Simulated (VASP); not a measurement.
Rh, 1 atom in the cell. It takes space group I4/mmm (No. 139, tetragonal). Conventional cell: a = 2.689 Å, b = 2.689 Å, c = 3.879 Å, α = 90.00°, β = 90.00°, γ = 90.00°. Within 3.5 Å of Rh (site symmetry 4/mmm) lie 12 Rh at 2.69 to 2.72 Å.  This cell differs from its parent crystal: zz strain of +2 %.

| Quantity | Value |
| --- | --- |
| Program | VASP 6.6.1 |
| Task | electric field gradients |
| Functional | LDA |
| Potentials or basis | VASP PAW LDA potentials, release 64 (Rh_pv) |
| Cutoff | 400 eV |
| k mesh | 16 × 16 × 16 |
| Occupations | fermi-dirac, width 0.03 eV |
| Spin | no spin polarisation |
| Dipole correction | no |
| Further INCAR settings | ALGO = Normal; EDIFF = 1e-08; NBANDS = 14 |

Potentials or basis: VASP PAW LDA potentials, release 64 (Rh_pv).

Command:

```console
$ cat potpaw_LDA.64/Rh_pv/POTCAR > POTCAR
$ mpirun -np 1 vasp_std > vasp.out
```

Hardware: 1 thread of Intel Xeon 8481C (shared host).

Problem. How long does it take, and how much memory?

Solution. It took 75 s on 1 thread of Intel Xeon 8481C, with other jobs on the host, peak memory 0.15 GiB. Counts: scf iterations 12, k points 349.
